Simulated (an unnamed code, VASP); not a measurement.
## One calculation of Zr, two programs

```
Zr
1.0
     3.24544    0.00000    0.00000
    -1.62272    2.81063    0.00000
     0.00000    0.00000    5.14942
Zr
2
Direct
  0.33333 0.66667 0.25000
  0.66667 0.33333 0.75000
```

Alike in both runs: task single point; functional r2SCAN; k mesh 18 × 18 × 10; occupations fermi-dirac, width 0.05 eV; collinear spin.

|  | VASP | unnamed code |
| --- | --- | --- |
| version | VASP 6.6.1 | unnamed code |
| potentials or method | VASP PAW PBE potentials, release 64 (Zr_sv) | plane waves (500 eV) with PAW, scalar-relativistic |
| plane-wave cutoff (eV) | 520 | 500 |
| valence electrons in the cell | 24 | 24 |

|  | VASP | unnamed code | unnamed code less VASP |
| --- | --- | --- | --- |
| net moment per atom (μB) | 0.00 | 0.00 | 0.000 |

VASP's potentials were made for PBE, not for r2SCAN. The unnamed code's warnings: seeded moment not kept, stability check not made.
